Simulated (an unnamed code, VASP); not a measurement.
**Two plane-wave programs on NaCl**

```xyz
2
Lattice="3.4363 0.0000 0.0000 0.0000 3.4363 0.0000 0.0000 0.0000 3.4363" Properties=species:S:1:pos:R:3 pbc="T T T"
Na    0.0000    0.0000    0.0000
Cl    1.7182    1.7182    1.7182
```

Alike in both runs: task single point; functional PBEsol; k mesh 6 × 6 × 6; occupations gaussian, width 0.1 eV; no spin polarisation.

|  | VASP | unnamed code |
| --- | --- | --- |
| version | VASP 6.6.1 | unnamed code |
| potentials or method | VASP PAW PBE potentials, release 64 (Na_pv, Cl), cutoff 500 eV | scalar-relativistic, plane waves, PAW |
| valence electrons in the cell | 14 | 16 |

|  | VASP | unnamed code | unnamed code less VASP |
| --- | --- | --- | --- |
| gap on the k mesh at the Fermi level (eV) | 4.02 | 4.03 | +0.004 |
| least direct gap on the mesh (eV) | 4.57 | 4.58 | +0.003 |
| pressure (GPa) | 0.3 | 0.3 | +0.02 |

VASP's potentials were made for PBE, not for PBEsol. With one functional, cell and mesh, what is left measures potentials, basis and numerics. VASP's potentials hold 14 valence electrons a cell and the unnamed code's 16, so a difference there can come from the potentials and not from the codes.
